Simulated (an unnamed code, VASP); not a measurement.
NaCl: VASP beside the unnamed code

```
Na Cl
1.0
     2.86000    0.00000    0.00000
     0.00000    2.86000    0.00000
     0.00000    0.00000    2.86000
Na Cl
1 1
Direct
  0.00000 0.00000 0.00000
  0.50000 0.50000 0.50000
```

Alike in both runs: task electric field gradients; functional PBE; k mesh 3 × 3 × 3; occupations fermi-dirac, width 0.03 eV; no spin polarisation.

```csv
,VASP,unnamed code
version,VASP 6.6.1,unnamed code
potentials or method,"VASP PAW PBE potentials, release 64 (Na_pv, Cl)","PAW with the unnamed code's default frozen-core files, scalar-relativistic"
plane-wave cutoff (eV),400,420
valence electrons in the cell,14,16
```

```csv
,VASP,unnamed code,unnamed code less VASP
gap on the k mesh at the Fermi level (eV),7.04,6.95,-0.091
pressure (GPa),68.5,68.5,+0.06
```

Both programs put the cell under a high pressure, so it lies far from rest at this level. VASP's potentials hold 14 valence electrons a cell and the unnamed code's 16, so a difference there can come from the potentials and not from the codes.

The k mesh is coarse, so the values compare programs but aren't converged.

Run times:

|  | VASP | unnamed code |
| --- | --- | --- |
| wall time | not given | 1.2 s |
| run on | 1 core | 1 thread |
| processor | AMD EPYC 9R45 (Zen 5) | Intel Xeon Platinum 8488C (Sapphire Rapids) |
| launch command | `mpirun -np 1 vasp_std > vasp.out` | `dft run input.yaml --threads 1 --pin off --max-ram 2048MiB --backend cpu --events-out ev --progress --plain --runs-dir out` |

Each run was timed once on a host shared with other jobs, which can slow it. A time includes anything else that the run computed. The unnamed code was a development build. These times show the scale of the cost.
